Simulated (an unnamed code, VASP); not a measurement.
One calculation of Sb, two programs

Contents of INCAR:

```
PREC = Accurate
ENCUT = 400
EDIFF = 1E-6
ISMEAR = 0
SIGMA = 0.04
LREAL = False
LASPH = True
NELM = 120
ALGO = Normal
ISIF = 2
LWAVE = False
LCHARG = False
LDIPOL = True
IDIPOL = 3
DIPOL = 0.5 0.5 0.632
GGA = PE
IVDW = 12
NBANDS = 24
GGA_COMPAT = False
NELMDL = -8
```

The input KPOINTS:

```
Automatic mesh
0
Gamma
  6 6 1
```

Contents of POSCAR:

```
Sb
1.0
    7.1718712849      0.0000000000      0.0000000000
   -3.5859356425      6.2110227608      0.0000000000
    0.0000000000      0.0000000000     22.7500000000
Sb
6
Direct
    0.7777780000      0.5555560000      0.5985625041
    0.4480074826      0.9052136559      0.5952210865
    0.1231035515      0.2368895726      0.5944309426
    0.4417354387      0.2270740355      0.6703969610
    0.1219304778      0.5668925600      0.6673175367
    0.7845008069      0.9030236728      0.6649665990
```

Input for the unnamed code:

```yaml
crystal:
  lattice:
    - [7.1718712849, 0.0, 0.0]
    - [-3.5859356425, 6.2110227608, 0.0]
    - [0.0, 0.0, 22.75]
  atoms:
    - { symbol: Sb, position: [0.777778, 0.555556, 0.5985625041] }
    - { symbol: Sb, position: [0.4480074826, 0.9052136559, 0.5952210865] }
    - { symbol: Sb, position: [0.1231035515, 0.2368895726, 0.5944309426] }
    - { symbol: Sb, position: [0.4417354387, 0.2270740355, 0.670396961] }
    - { symbol: Sb, position: [0.1219304778, 0.56689256, 0.6673175367] }
    - { symbol: Sb, position: [0.7845008069, 0.9030236728, 0.664966599] }
basis:
  ecutwfc: 420
kpoints:
  mp_grid: { grid: [6, 6, 1] }
hamiltonian:
  xc: pbe
  dispersion: d3bj
  pseudopotentials: { kind: paw, paw: { folder: soft_1 } }
scf:
  occupations: { method: gaussian, width: 0.04 }
  n_extra_bands: 8
  max_iter: 160
output:
  forces: true
  eigenvalues: true
efield:
  axis: 3
  dipole_correction: true
```

Alike in both runs: task single point; functional PBE; dispersion D3(BJ); k mesh 6 × 6 × 1; occupations gaussian, width 0.04 eV; no spin polarisation.

|  | VASP | unnamed code |
| --- | --- | --- |
| version | VASP 6.6.1 | unnamed code |
| potentials or method | VASP PAW PBE potentials, release 64 (Sb) | scalar-relativistic, plane waves, PAW |
| plane-wave cutoff (eV) | 400 | 420 |
| valence electrons in the cell | 30 | 90 |

VASP gave:

- gap on the k mesh at the Fermi level (eV): 1.34
- least direct gap on the mesh (eV): 1.52
- rms of the force components (eV/Å): 0.049

Problem. What did the unnamed code give for the same quantities?

Solution. gap on the k mesh at the Fermi level (eV): 1.34; least direct gap on the mesh (eV): 1.55; rms of the force components (eV/Å): 0.044.

Atom by atom the forces differ by 0.047 eV/Å (rms over components). VASP's potentials hold 30 valence electrons a cell and the unnamed code's 90, so a difference there can come from the potentials and not from the codes.

Neither program's run includes spin-orbit coupling.

Run times:

|  | unnamed code | VASP |
| --- | --- | --- |
| wall time | 44 s | not given |
| run on | 2 threads | 1 core |
| processor | AMD EPYC 7R13 (Zen 3) | virtual AMD Turin |
| launch command | `dft run input.yaml --threads 2 --pin off --max-ram 32768MiB --backend cpu --events-out ev --progress --plain --runs-dir out` | `mpirun -np 1 vasp_std > vasp.out` |

Each run was timed once on a shared host, so it is rough. A time includes anything else that the run computed. The unnamed code was a development build. These times show the scale of the cost.
